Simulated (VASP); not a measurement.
# InP (Imm2) in VASP: single point with PBE

Aim: the single point of InP with PBE.

Program: VASP 6.6.1. These are calculated values, not measurements. Logs are shortened: lines on timing, memory, paths and dates and some standing lists are left out, and cuts for length are marked.

### Step 1. The cell of the first run

It takes space group Imm2 (No. 44, orthorhombic). Conventional cell: a = 4.144 Å, b = 4.144 Å, c = 5.861 Å, α = 90.00°, β = 90.00°, γ = 90.00°. Within 3.2 Å of In (site symmetry mm2) lie 4 P at 2.45 to 2.63 Å. Within 3.2 Å of P (site symmetry mm2) lie 4 In at 2.45 to 2.63 Å.

### Step 2. Single point, PBE

File INCAR:

```
PREC = Accurate
ENCUT = 520
EDIFF = 1E-6
ISMEAR = 0
SIGMA = 0.05
LREAL = False
LASPH = True
NELM = 80
ALGO = Normal
ISIF = 2
LWAVE = False
LCHARG = False
GGA = PE
NBANDS = 16
```

File KPOINTS:

```
Automatic mesh
0
Gamma
  10 10 10
```

File POSCAR:

```
InP
1.0
    0.0000000000      2.9305000000      2.9305000000
    2.9305000000      0.0000000000      2.9305000000
    2.9305000000      2.9305000000      0.0000000000
In P
1 1
Direct
    0.0000000000      0.0000000000      0.0000000000
    0.2244070978      0.2755929022      0.2755929022
```

Potentials or basis: VASP PAW PBE potentials, release 64 (In_d, P).

On the command line:

```console
cat potpaw_PBE.64/In_d/POTCAR potpaw_PBE.64/P/POTCAR > POTCAR
mpirun -np 1 vasp_std > vasp.out
```

OUTCAR:

```text
PREC = Accurate
   ENCUT = 520
   EDIFF = 1E-6
   ISMEAR = 0
   LREAL = False
   LASPH = True
   NELM = 80
   ISIF = 2
   GGA = PE

 ion  position               nearest neighbor table
   1  0.000  0.000  0.000-   2 2.45   2 2.45   2 2.63   2 2.63
   2  0.224  0.276  0.276-   1 2.45   1 2.45   1 2.63   1 2.63

  LATTYP: Found a face centered cubic cell.
 ALAT       =     5.8610000000

  Lattice vectors:

 A1 = (   0.0000000000,   2.9305000000,   2.9305000000)
 A2 = (   2.9305000000,   0.0000000000,   2.9305000000)
 A3 = (   2.9305000000,   2.9305000000,   0.0000000000)

Analysis of symmetry for initial positions (statically):
=====================================================================
 Subroutine PRICEL returns:
 Original cell was already a primitive cell.

 Routine SETGRP: Setting up the symmetry group for a
 face centered cubic supercell.

 Subroutine GETGRP returns: Found  4 space group operations
 (whereof  4 operations were pure point group operations)
 out of a pool of 48 trial point group operations.

The static configuration has the point symmetry C_2v.

Analysis of symmetry for dynamics (positions and initial velocities):
=====================================================================
 Subroutine PRICEL returns:
 Original cell was already a primitive cell.

 Routine SETGRP: Setting up the symmetry group for a
 face centered cubic supercell.

 Subroutine GETGRP returns: Found  4 space group operations
 (whereof  4 operations were pure point group operations)
 out of a pool of 48 trial point group operations.

The dynamic configuration has the point symmetry C_2v.

 Subroutine INISYM returns: Found  4 space group operations
 (whereof  4 operations are pure point group operations),
 and found     1 'primitive' translations

----------------------------------------------------------------------------------------

                                     Primitive cell

  volume of cell :      50.3333

  direct lattice vectors                    reciprocal lattice vectors
     0.000000000  2.930500000  2.930500000    -0.170619348  0.170619348  0.170619348
     2.930500000  0.000000000  2.930500000     0.170619348 -0.170619348  0.170619348
     2.930500000  2.930500000  0.000000000     0.170619348  0.170619348 -0.170619348

  length of vectors
     4.144352845  4.144352845  4.144352845     0.295521380  0.295521380  0.295521380

  position of ions in fractional coordinates (direct lattice)
     0.000000000  0.000000000  0.000000000
     0.224407098  0.275592902  0.275592902

  ion indices of the primitive-cell ions
   primitive index   ion index
                 1           1
                 2           2

----------------------------------------------------------------------------------------

 KPOINTS: Automatic mesh

Automatic generation of k-mesh.
 Grid dimensions read from file:
 generate k-points for:   10   10   10

 Generating k-lattice:

  Cartesian coordinates                     Fractional coordinates (reciprocal lattice)
    -0.017061935  0.017061935  0.017061935     0.100000000  0.000000000  0.000000000
     0.017061935 -0.017061935  0.017061935     0.000000000  0.100000000  0.000000000
     0.017061935  0.017061935 -0.017061935     0.000000000  0.000000000  0.100000000

  Length of vectors
     0.029552138  0.029552138  0.029552138

  Shift w.r.t. Gamma in fractional coordinates (k-lattice)
     0.000000000  0.000000000  0.000000000

 Subroutine IBZKPT returns following result:
 ===========================================

 Found    171 irreducible k-points:

 Following reciprocal coordinates:
            Coordinates               Weight
  0.000000  0.000000  0.000000      1.000000
  0.100000  0.000000  0.000000      4.000000
  0.000000  0.100000  0.000000      4.000000
  0.200000  0.000000  0.000000      4.000000
  0.000000  0.200000  0.000000      4.000000
  0.300000  0.000000  0.000000      4.000000
[... 16 lines left out ...]
  0.000000  0.400000  0.100000      4.000000
  0.100000  0.000000  0.400000      8.000000
 [... further k-points ...]
   k-points           NKPTS =    171   k-points in BZ     NKDIM =    171   number of bands    NBANDS=     16
   number of dos      NEDOS =    301   number of ions     NIONS =      2
   total plane-waves  NPLWV =  32768
   dimension x,y,z NGX =    32 NGY =   32 NGZ =   32
   dimension x,y,z NGXF=    64 NGYF=   64 NGZF=   64
   ions per type =               1   1
   NGX,Y,Z   is equivalent  to a cutoff of  12.84, 12.84, 12.84 a.u.
   NGXF,Y,Z  is equivalent  to a cutoff of  25.67, 25.67, 25.67 a.u.
 SYSTEM =  unknown system
   PREC   = accura    normal or accurate (medium, high low for compatibility)
   ISTART =      0    job   : 0-new  1-cont  2-samecut
   ICHARG =      2    charge: 1-file 2-atom 10-const
   ISPIN  =      1    spin polarized calculation?
   LNONCOLLINEAR =      F non collinear calculations
   LSORBIT =      F    spin-orbit coupling
   LASPH  =      T    aspherical Exc in radial PAW
   ENCUT  =  520.0 eV  38.22 Ry    6.18 a.u.   7.71  7.71  7.71*2*pi/ulx,y,z
   NELM   =     80;   NELMIN=  2; NELMDL= -5     # of ELM steps
   EDIFF  = 0.1E-05   stopping-criterion for ELM
   LREAL  =      F    real-space projection
[... 7 lines left out ...]
   TEBEG  =    0.0;   TEEND  =   0.0 temperature during run
   PSTRESS=    0.0 pullay stress
   NELECT =      18.0000    total number of electrons
   NUPDOWN=      -1.0000    fix difference up-down
   EMIN   =  10.00;   EMAX   =-10.00  energy-range for DOS
   EFERMI =   0.00;   METHOD = LEGACY
   ISMEAR =     0;   SIGMA  =   0.05  broadening in eV -4-tet -1-fermi 0-gaus
   EFERMI_NEDOS =   21; number of points for ismear=-14 and -15
   IALGO  =     38    algorithm
   IMIX   =      4    mixing-type and parameters
     AMIX     =   0.40;   BMIX     =  1.00
     AMIX_MAG =   1.60;   BMIX_MAG =  1.00
  volume/ion in A,a.u.               =      25.17       169.83
  Fermi-wavevector in a.u.,A,eV,Ry     =   1.162021  2.195901 18.371846  1.350293
  Thomas-Fermi vector in A             =   2.298587
   LORBIT       =      0    0 simple, 1 ext, 2 COOP (PROOUT), +10 PAW based schemes
   GGA     = PE    functional components
   LHFCALC =     F    Hartree Fock is set to
   AEXX    =    0.0000 exact exchange contribution
   IVDW    =     0    specifies the selected vdW correction
   LEPSILON=     F    determine dielectric tensor
   LRPA    =     F    only Hartree local field effects (RPA)
 non-spin polarized calculation
 Gauss-broadening in eV      SIGMA  =   0.05
  energy-cutoff  :      520.00
  volume of cell :       50.33
 maximum number of plane-waves:      1380
   NGX = 15   NGY = 15   NGZ = 15

 number of electron      18.0000006 magnetization

 Free energy of the ion-electron system (eV)
  ---------------------------------------------------
  ext. energy  EPLUGINS =         0.00000000
  ---------------------------------------------------
  free energy    TOTEN  =        -8.29118676 eV

  energy without entropy =       -8.29118676  energy(sigma->0) =       -8.29118676

 E-fermi :   5.6686     XC(G=0):  -9.2847

 val. band max:        5.4098883991   @ k =   0.0000   0.0000   0.0000
 cond. band min:       5.9096532098   @ k =   0.0000   0.0000   0.0000
 fundamental gap:      0.4997648107
 Fermi energy:         5.6686365435

 k-point     1 :       0.0000    0.0000    0.0000
  band No.  band energies     occupation
      1      -9.0660      2.00000
      2      -9.0612      2.00000
      3      -8.9968      2.00000
      4      -8.8782      2.00000
      5      -8.8780      2.00000
      6      -6.3176      2.00000
[... 8 lines left out ...]
     15      14.5991      0.00000
     16      14.6337      0.00000

 k-point     2 :       0.1000    0.0000    0.0000
  band No.  band energies     occupation
      1      -9.0683      2.00000
      2      -9.0610      2.00000
      3      -8.9983      2.00000
      4      -8.8779      2.00000
      5      -8.8779      2.00000
      6      -6.2061      2.00000
[... 8 lines left out ...]
     15      14.1788      0.00000
     16      14.3593      0.00000

 k-point     3 :       0.0000    0.1000    0.0000
  band No.  band energies     occupation
      1      -9.0829      2.00000
      2      -9.0476      2.00000
      3      -8.9921      2.00000
      4      -8.8787      2.00000
      5      -8.8782      2.00000
      6      -6.2030      2.00000
[... 8 lines left out ...]
     15      14.1035      0.00000
     16      14.3338      0.00000

 k-point     4 :       0.2000    0.0000    0.0000
  band No.  band energies     occupation
      1      -9.0919      2.00000
      2      -9.0488      2.00000
      3      -8.9972      2.00000
      4      -8.8768      2.00000
      5      -8.8757      2.00000
      6      -5.8870      2.00000
[... 8 lines left out ...]
     15      13.8196      0.00000
     16      14.5239      0.00000

 k-point     5 :       0.0000    0.2000    0.0000
  band No.  band energies     occupation
      1      -9.1114      2.00000
      2      -9.0281      2.00000
      3      -8.9811      2.00000
      4      -8.8791      2.00000
      5      -8.8773      2.00000
      6      -5.8710      2.00000
[... 8 lines left out ...]
     15      13.7068      0.00000
     16      14.5877      0.00000

 k-point     6 :       0.3000    0.0000    0.0000
  band No.  band energies     occupation
      1      -9.1243      2.00000
      2      -9.0355      2.00000
      3      -8.9929      2.00000
      4      -8.8734      2.00000
      5      -8.8704      2.00000
      6      -5.4148      2.00000
[... 8 lines left out ...]
     15      14.0512      0.00000
     16      14.2528      0.00000
[... 267 lines left out ...]
 k-point    21 :       0.2000   -0.1000   -0.1000
  band No.  band energies     occupation
      1      -9.1335      2.00000
      2      -9.0302      2.00000
      3      -8.9776      2.00000
      4      -8.8819      2.00000
      5      -8.8677      2.00000
      6      -5.4866      2.00000
[... 8 lines left out ...]
     15      14.5949      0.00000
     16      14.9217      0.00000

 k-point    22 :       0.4000    0.1000    0.0000
  band No.  band energies     occupation
      1      -9.1457      2.00000
      2      -9.0240      2.00000
      3      -8.9857      2.00000
      4      -8.8792      2.00000
      5      -8.8613      2.00000
      6      -4.9954      2.00000
[... 8 lines left out ...]
     15      14.9209      0.00000
     16      15.5401      0.00000

 k-point    23 :       0.0000    0.4000    0.1000
  band No.  band energies     occupation
      1      -9.1620      2.00000
      2      -9.0058      2.00000
      3      -8.9583      2.00000
      4      -8.8843      2.00000
      5      -8.8616      2.00000
      6      -4.9148      2.00000
[... 8 lines left out ...]
     15      14.8986      0.00000
     16      15.4972      0.00000

 k-point    24 :       0.1000    0.0000    0.4000
  band No.  band energies     occupation
      1      -9.1662      2.00000
      2      -8.9893      2.00000
      3      -8.9653      2.00000
      4      -8.8796      2.00000
      5      -8.8664      2.00000
      6      -4.9058      2.00000
[... 8 lines left out ...]
     15      14.9816      0.00000
     16      15.2605      0.00000

 [... further k-points ...]

------------------------ aborting loop because EDIFF is reached ----------------------------------------

  FORCE on cell =-STRESS in cart. coord.  units (eV):
  Direction    XX          YY          ZZ          XY          YZ          ZX
  --------------------------------------------------------------------------------------
  -------------------------------------------------------------------------------------
  Total        1.0246352      1.2942538      1.2942538      0.0000000     -1.3088013      0.0000000
  in kB       32.6155467     41.1978802     41.1978802      0.0000000    -41.6609459      0.0000000
  external PRESSURE =      38.3371024 kB  Pullay stress =       0.0000000 kB

 VOLUME and BASIS-vectors are now :
 -----------------------------------------------------------------------------
  energy-cutoff  :      520.00
  volume of cell :       50.33
      direct lattice vectors                 reciprocal lattice vectors
     0.000000000  2.930500000  2.930500000    -0.170619348  0.170619348  0.170619348
     2.930500000  0.000000000  2.930500000     0.170619348 -0.170619348  0.170619348
     2.930500000  2.930500000  0.000000000     0.170619348  0.170619348 -0.170619348

 POSITION                                       TOTAL-FORCE (eV/Angst)
 -----------------------------------------------------------------------------------
      0.00000      0.00000      0.00000         1.206686      0.000000      0.000000
      1.61525      1.46525      1.46525        -1.206686      0.000000      0.000000
 -----------------------------------------------------------------------------------
    total drift:                                0.000189     -0.000000     -0.000000

  FREE ENERGIE OF THE ION-ELECTRON SYSTEM (eV)
  ---------------------------------------------------
  free  energy   TOTEN  =        -8.2911867565 eV

  energy  without entropy=       -8.2911867565  energy(sigma->0) =       -8.29118676
```

It took 44 s on 1 thread of Intel Xeon Platinum 8559C (Emerald Rapids), shared host; peak memory 0.27 GiB.

Results:

- Free energy: -8.2912 eV
- Pressure: 3.8 GPa
- Largest force: 1.207 eV/Å
- Band gap on the k mesh: 0.50 eV, direct

Forces in eV/Å, atoms in the order of the input:
```
In   1.207  0.000  0.000
P   -1.207  0.000  0.000
```

Stress tensor (GPa, compression positive):
```
 3.26  0.00  0.00
 0.00  4.12 -4.17
 0.00 -4.17  4.12
```

Levels at points of the mesh, in eV from the valence-band top:
| k point | band 7 | band 8 | band 9 | band 10 | band 11 | band 12 |
| --- | --- | --- | --- | --- | --- | --- |
| (0.00, 0.00, 0.00) | -0.54 | -0.19 | 0.00 | 0.50 | 3.77 | 3.85 |
| (0.50, 0.00, 0.00) | -5.69 | -1.46 | -0.93 | 1.12 | 4.12 | 4.87 |
| (0.00, 0.50, 0.00) | -6.22 | -1.41 | -0.95 | 1.43 | 4.31 | 5.07 |
| (0.50, 0.50, 0.00) | -6.01 | -2.52 | -2.50 | 1.51 | 2.02 | 8.95 |
| (0.00, 0.50, 0.50) | -5.91 | -2.69 | -2.42 | 1.38 | 2.20 | 8.96 |

Caveat: spin-orbit coupling is left out, which moves the levels of the heavy elements; forces of over 1 eV/Å act on the atoms, so gaps and moduli don't describe the material at rest.
